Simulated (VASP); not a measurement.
Input of a VASP 6.6.1 run:

Contents of INCAR:

```
SYSTEM = Na
PREC = Accurate
ENCUT = 500
EDIFF = 1E-6
ISMEAR = 0
SIGMA = 0.1
LREAL = .FALSE.
LASPH = .TRUE.
NELM = 120
ALGO = Normal
ISIF = 2
LWAVE = .FALSE.
LCHARG = .FALSE.
GGA = PS
NBANDS = 10
GGA_COMPAT = .FALSE.
```

The input KPOINTS:

```
Automatic mesh
0
G
  22 22 22
  0 0 0
```

The input POSCAR:

```
Na
1.0
   -1.2110150467      1.2110150467      1.2110150467
    1.2110150467     -1.2110150467      1.2110150467
    1.2110150467      1.2110150467     -1.2110150467
Na
1
Direct
    0.0000000000      0.0000000000      0.0000000000
```

Potentials or basis: VASP PAW PBE potentials, release 64 (Na_pv).

Launch:

```sh
$ cat potpaw_PBE.64/Na_pv/POTCAR > POTCAR
$ mpirun -np 1 vasp_std > vasp.out
```

Q: Predict the band gap on the k mesh.

A: Zero (an odd number of electrons rules out a gap without spin polarisation).

Q: Estimate the pressure.

A: 303.0 GPa.

Caveat: atoms lie so close that the PAW spheres overlap strongly, which falsifies energies and pressures; the cell stands under pressure; the PAW data sets were made with another functional, which shifts forces and pressure a little.

Time and hardware: the PBEsol single point behind this took 10 s of wall time on one MPI rank of Intel Xeon 8481C. The host was shared with other jobs.
